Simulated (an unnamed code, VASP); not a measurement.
**Two plane-wave programs on AlCo**

```
CELL_PARAMETERS angstrom
4.04406 0.00000 0.00000
0.00000 4.40487 0.00000
0.00000 0.00000 4.44098
ATOMIC_POSITIONS crystal
Al 0.25255 0.50000 0.50000
Al 0.74745 0.50000 0.50000
Al 0.50000 0.00000 0.50000
Co 0.00000 0.00000 0.76135
Co 0.00000 0.00000 0.23865
Co 0.50000 0.50000 0.00000
```

Alike in both runs: task single point; functional PBE; k mesh 4 × 4 × 4; occupations gaussian, width 0.1 eV; collinear spin.

|  | VASP | unnamed code |
| --- | --- | --- |
| version | VASP 6.6.1 | unnamed code |
| potentials or method | VASP PAW PBE potentials, release 64 (Al, Co) | scalar-relativistic, plane waves, PAW |
| plane-wave cutoff (eV) | 520 | 420 |
| valence electrons in the cell | 36 | 60 |

VASP gave:

```
gap on the k mesh at the Fermi level (eV)                     : none
pressure (GPa)                                                : 24.9
traceless stress, the component that is largest in VASP (GPa) : 46.58
rms of the force components (eV/Å)                            : 0.893
net moment per atom (μB)                                      : 0.14
size of the moment on the site where the two differ most (μB) : 0.84
```

Q: Estimate the unnamed code's values.

A: gap on the k mesh at the Fermi level (eV): none; pressure (GPa): 24.9; traceless stress, the component that is largest in VASP (GPa): 46.30; rms of the force components (eV/Å): 0.893; net moment per atom (μB): 0.14; size of the moment on the site where the two differ most (μB): 0.82.

Site moments also hang on the region over which each program counts them. Atom by atom the forces differ by 0.022 eV/Å (rms over components). A gap of «none» marks a metal or a gap that the smearing closes. The functional is the same, so the differences come from potentials, cutoffs and numerics. VASP's potentials hold 36 valence electrons a cell and the unnamed code's 60, so a difference there can come from the potentials and not from the codes. The unnamed code's warnings: seeded moment not kept.

The k mesh is coarse, so the values compare programs but aren't converged.

Cost of the runs:

- unnamed code: 91 s of wall time on 1 thread of an Intel Xeon at 2.5 GHz (Skylake/Cascade Lake), started by `dft run input.yaml --threads 1 --pin off --max-ram 2560MiB --backend cpu --events-out ev --progress --plain --runs-dir out`.

Each run was timed once on a shared host, so it is rough. A run may also have computed things that aren't shown. The unnamed code was a development build. These times show the scale of the cost.
